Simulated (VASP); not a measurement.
# PbSe (Fm-3m) in VASP: single point with PBE

Aim: the single point of PbSe with PBE.

Everything below comes from runs of VASP 6.6.1. Logs are shortened: lines on timing, memory, paths and dates and some standing lists are left out, and cuts for length are marked.

## (1) The cell of the first run

It takes space group Fm-3m (No. 225, cubic). Conventional cell: a = 6.399 Å, b = 6.399 Å, c = 6.399 Å, α = 90.00°, β = 90.00°, γ = 90.00°. Within 4.2 Å of Pb (site symmetry m-3m) lie 6 Se at 3.20 Å. Se (site symmetry m-3m) has 6 Pb at 3.20 Å within 4.2 Å.

## (2) Single point, PBE (32.75 Å³/atom)

INCAR reads:

```
SYSTEM = PbSe
PREC = Accurate
ENCUT = 500
EDIFF = 1E-6
ISMEAR = 0
SIGMA = 0.01
LREAL = .FALSE.
LASPH = .TRUE.
NELM = 120
ALGO = Normal
ISIF = 2
LWAVE = .FALSE.
LCHARG = .FALSE.
GGA = PE
NBANDS = 17
GGA_COMPAT = .FALSE.
```

KPOINTS reads:

```
Automatic mesh
0
G
  10 10 10
  0 0 0
```

POSCAR reads:

```
PbSe
1.0
    0.0000000000      3.1993281393      3.1993281393
    3.1993281393      0.0000000000      3.1993281393
    3.1993281393      3.1993281393      0.0000000000
Pb Se
1 1
Direct
    0.0000000000      0.0000000000      0.0000000000
    0.5000000000      0.5000000000      0.5000000000
```

Potentials or basis: VASP PAW PBE potentials, release 64 (Pb_d, Se).

Started as:

```
$ cat potpaw_PBE.64/Pb_d/POTCAR potpaw_PBE.64/Se/POTCAR > POTCAR
$ mpirun -np 1 vasp_std > vasp.out
```

OUTCAR:

```text
SYSTEM = PbSe
   PREC = Accurate
   ENCUT = 500
   EDIFF = 1E-6
   ISMEAR = 0
   LREAL = .FALSE.
   LASPH = .TRUE.
   NELM = 120
   ISIF = 2
   GGA = PE

 ion  position               nearest neighbor table
   1  0.000  0.000  0.000-   2 3.20   2 3.20   2 3.20   2 3.20   2 3.20   2 3.20
   2  0.500  0.500  0.500-   1 3.20   1 3.20   1 3.20   1 3.20   1 3.20   1 3.20

  LATTYP: Found a face centered cubic cell.
 ALAT       =     6.3986562786

  Lattice vectors:

 A1 = (   0.0000000000,   3.1993281393,   3.1993281393)
 A2 = (   3.1993281393,   0.0000000000,   3.1993281393)
 A3 = (   3.1993281393,   3.1993281393,   0.0000000000)

Analysis of symmetry for initial positions (statically):
=====================================================================
 Subroutine PRICEL returns:
 Original cell was already a primitive cell.

 Routine SETGRP: Setting up the symmetry group for a
 face centered cubic supercell.

 Subroutine GETGRP returns: Found 48 space group operations
 (whereof 48 operations were pure point group operations)
 out of a pool of 48 trial point group operations.

The static configuration has the point symmetry O_h .

Analysis of symmetry for dynamics (positions and initial velocities):
=====================================================================
 Subroutine PRICEL returns:
 Original cell was already a primitive cell.

 Routine SETGRP: Setting up the symmetry group for a
 face centered cubic supercell.

 Subroutine GETGRP returns: Found 48 space group operations
 (whereof 48 operations were pure point group operations)
 out of a pool of 48 trial point group operations.

The dynamic configuration has the point symmetry O_h .

 Subroutine INISYM returns: Found 48 space group operations
 (whereof 48 operations are pure point group operations),
 and found     1 'primitive' translations

----------------------------------------------------------------------------------------

                                     Primitive cell

  volume of cell :      65.4947

  direct lattice vectors                    reciprocal lattice vectors
     0.000000000  3.199328139  3.199328139    -0.156282813  0.156282813  0.156282813
     3.199328139  0.000000000  3.199328139     0.156282813 -0.156282813  0.156282813
     3.199328139  3.199328139  0.000000000     0.156282813  0.156282813 -0.156282813

  length of vectors
     4.524533245  4.524533245  4.524533245     0.270689772  0.270689772  0.270689772

  position of ions in fractional coordinates (direct lattice)
     0.000000000  0.000000000  0.000000000
     0.500000000  0.500000000  0.500000000

[... 78 lines left out ...]
   EDIFFG = 0.1E-04   stopping-criterion for IOM
   NSW    =      0    number of steps for IOM
   IBRION =     -1    ionic relax: 0-MD 1-quasi-New 2-CG
   NFREE  =      0    steps in history (QN), initial steepest desc. (CG)
   ISIF   =      2    stress and relaxation
   ISYM   =      2    0-nonsym 1-usesym 2-fastsym
   POTIM  = 0.5000    time-step for ionic-motion
   TEBEG  =    0.0;   TEEND  =   0.0 temperature during run
   PSTRESS=    0.0 pullay stress
   NELECT =      20.0000    total number of electrons
   NUPDOWN=      -1.0000    fix difference up-down
   EMIN   =  10.00;   EMAX   =-10.00  energy-range for DOS
   EFERMI =   0.00;   METHOD = LEGACY
   ISMEAR =     0;   SIGMA  =   0.01  broadening in eV -4-tet -1-fermi 0-gaus
   EFERMI_NEDOS =   21; number of points for ismear=-14 and -15
   IALGO  =     38    algorithm
   IMIX   =      4    mixing-type and parameters
     AMIX     =   0.40;   BMIX     =  1.00
     AMIX_MAG =   1.60;   BMIX_MAG =  1.00
  volume/ion in A,a.u.               =      32.75       220.99
  Fermi-wavevector in a.u.,A,eV,Ry     =   1.102426  2.083283 16.535741  1.215343
  Thomas-Fermi vector in A             =   2.238868
   LORBIT       =      0    0 simple, 1 ext, 2 COOP (PROOUT), +10 PAW based schemes
   GGA     = PE    functional components
   LHFCALC =     F    Hartree Fock is set to
   AEXX    =    0.0000 exact exchange contribution
   IVDW    =     0    specifies the selected vdW correction
   LEPSILON=     F    determine dielectric tensor
   LRPA    =     F    only Hartree local field effects (RPA)
 non-spin polarized calculation
 Gauss-broadening in eV      SIGMA  =   0.01
  energy-cutoff  :      500.00
  volume of cell :       65.49
 maximum number of plane-waves:      1687
 NGX is ok and might be reduce to    36

 number of electron      19.9999999 magnetization

 Free energy of the ion-electron system (eV)
  ---------------------------------------------------
  ext. energy  EPLUGINS =         0.00000000
  ---------------------------------------------------
  free energy    TOTEN  =        -8.13862021 eV

  energy without entropy =       -8.13862021  energy(sigma->0) =       -8.13862021

 E-fermi :   3.6027     XC(G=0):  -8.9307

 val. band max:        3.4653984043   @ k =   0.5000   0.0000   0.0000
 cond. band min:       4.1192952801   @ k =   0.5000   0.0000   0.0000
 fundamental gap:      0.6538968758
 Fermi energy:         3.6026556913

 k-point     1 :       0.0000    0.0000    0.0000
  band No.  band energies     occupation
      1     -13.1455      2.00000
      2     -13.1455      2.00000
      3     -13.1455      2.00000
      4     -13.1362      2.00000
      5     -13.1362      2.00000
      6      -9.0340      2.00000
[... 457 lines left out ...]
      4     -13.1259      2.00000
      5     -13.1235      2.00000
      6      -8.2619      2.00000
[... 9 lines left out ...]
     16      14.0723      0.00000
     17      14.7845      0.00000

 [... further k-points ...]

------------------------ aborting loop because EDIFF is reached ----------------------------------------

  FORCE on cell =-STRESS in cart. coord.  units (eV):
  Direction    XX          YY          ZZ          XY          YZ          ZX
  --------------------------------------------------------------------------------------
  -------------------------------------------------------------------------------------
  Total       -1.3634015     -1.3634015     -1.3634015      0.0000000      0.0000000     -0.0000000
  in kB      -33.3524697    -33.3524697    -33.3524697      0.0000000      0.0000000     -0.0000000
  external PRESSURE =     -33.3524697 kB  Pullay stress =       0.0000000 kB

 VOLUME and BASIS-vectors are now :
 -----------------------------------------------------------------------------
  energy-cutoff  :      500.00
  volume of cell :       65.49
      direct lattice vectors                 reciprocal lattice vectors
     0.000000000  3.199328139  3.199328139    -0.156282813  0.156282813  0.156282813
     3.199328139  0.000000000  3.199328139     0.156282813 -0.156282813  0.156282813
     3.199328139  3.199328139  0.000000000     0.156282813  0.156282813 -0.156282813

 POSITION                                       TOTAL-FORCE (eV/Angst)
 -----------------------------------------------------------------------------------
      0.00000      0.00000      0.00000         0.000000      0.000000     -0.000000
      3.19933      3.19933      3.19933        -0.000000     -0.000000      0.000000
 -----------------------------------------------------------------------------------
    total drift:                                0.000000      0.000000      0.000000

  FREE ENERGIE OF THE ION-ELECTRON SYSTEM (eV)
  ---------------------------------------------------
  free  energy   TOTEN  =        -8.1386202130 eV

  energy  without entropy=       -8.1386202130  energy(sigma->0) =       -8.13862021
```

It took 43 s on 1 thread of Intel Xeon 8481C, shared host; peak memory 0.23 GiB.

Results:

| Quantity | Value |
| --- | --- |
| Free energy | -8.1386 eV |
| Pressure | -3.3 GPa |
| Band gap on the k mesh | 0.65 eV |

Levels at points of the mesh, in eV from the valence-band top:
```
           k point  band 7  band 8  band 9  band 10  band 11  band 12  band 13  band 14
(0.00, 0.00, 0.00)   -6.43   -1.25   -1.25    -1.25     4.47     4.47     4.47     6.85
(0.50, 0.00, 0.00)   -8.09   -0.92   -0.92     0.00     0.65     2.00     2.00     8.45
(0.50, 0.50, 0.00)   -7.13   -3.87   -2.39    -2.39     4.29     5.18     5.18     5.55
```

Caveat: the cell stands under tension; spin-orbit coupling is left out, which moves the levels of the heavy elements.
